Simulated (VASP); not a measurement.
A run of VASP 6.6.1:

INCAR

```
  ALGO = Normal
  EDIFF = 1E-6
  EDIFFG = -0.002
  ENCUT = 600
  GGA = PS
  IBRION = 2
  ISIF = 3
  ISMEAR = -1
  LASPH = True
  LCHARG = False
  LREAL = False
  LWAVE = False
  NELM = 60
  NSW = 100
  PREC = Accurate
  SIGMA = 0.05
```

Contents of KPOINTS:

```
k-points
0
Gamma
  16 16 16
```

The input POSCAR:

```
MgS
1.0
    0.0000000000      2.6016500000      2.6016500000
    2.6016500000      0.0000000000      2.6016500000
    2.6016500000      2.6016500000      0.0000000000
Mg S
1 1
Direct
    0.0000000000      0.0000000000      0.0000000000
    0.5000000000      0.5000000000      0.5000000000
```

Potentials or basis: VASP PAW PBE potentials, release 64 (Mg, S).

Launch:

```bash
$ cat potpaw_PBE.64/Mg/POTCAR potpaw_PBE.64/S/POTCAR > POTCAR
$ mpirun -np 1 vasp_std > vasp.out
```

Hardware: 1 thread of Intel Xeon 8481C, on a shared host.

Task: How long does it take, and how much memory?

Result: It took 42 s on 1 thread of Intel Xeon 8481C (shared host), peak memory 0.22 GiB. Counts: scf iterations 23, k points 145, ion steps 3.
